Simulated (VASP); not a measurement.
Here is a VASP 6.6.1 calculation.

The input INCAR:

```
PREC = Accurate ; ENCUT = 500
EDIFF = 1E-6 ; ISMEAR = 0
SIGMA = 0.03 ; LREAL = F
LASPH = T ; NELM = 120
ALGO = Normal ; ISIF = 2
LWAVE = F ; LCHARG = F
GGA = PE ; IVDW = 12
NBANDS = 18 ; GGA_COMPAT = F
```

File KPOINTS:

```
regular mesh
0
Gamma
  12 12 8
```

File POSCAR:

```
PtS2
1.0
    3.4936923767      0.0000000000      0.0000000000
   -1.7468461884      3.0256263512      0.0000000000
    0.0000000000      0.0000000000      4.5462614036
Pt S
1 2
Direct
    0.0000000000      0.0000000000      0.0000000000
    0.3237331750      0.6666666667      0.2587415406
    0.6762668250      0.3333333333      0.7412584594
```

Potentials or basis: VASP PAW PBE potentials, release 64 (Pt, S).

Run with:

```bash
$ cat potpaw_PBE.64/Pt/POTCAR potpaw_PBE.64/S/POTCAR > POTCAR
$ mpirun -np 1 vasp_std > vasp.out
```

(1) What does it give for the dispersion energy per atom?

(2) Estimate the largest force.

Answers

(1) -0.488 eV.

(2) 1.077 eV/Å.

Caveat: the cell differs from its parent crystal (atoms displaced along a vibrational mode, the cell strained); forces of over 1 eV/Å act on the atoms, so gaps and moduli don't describe the material at rest.

Run time: the PBE+D3(BJ) single point behind this (3 atoms in its input) needed 7.8 min of wall time on one MPI rank of virtual AMD Turin. The host was shared with other jobs.
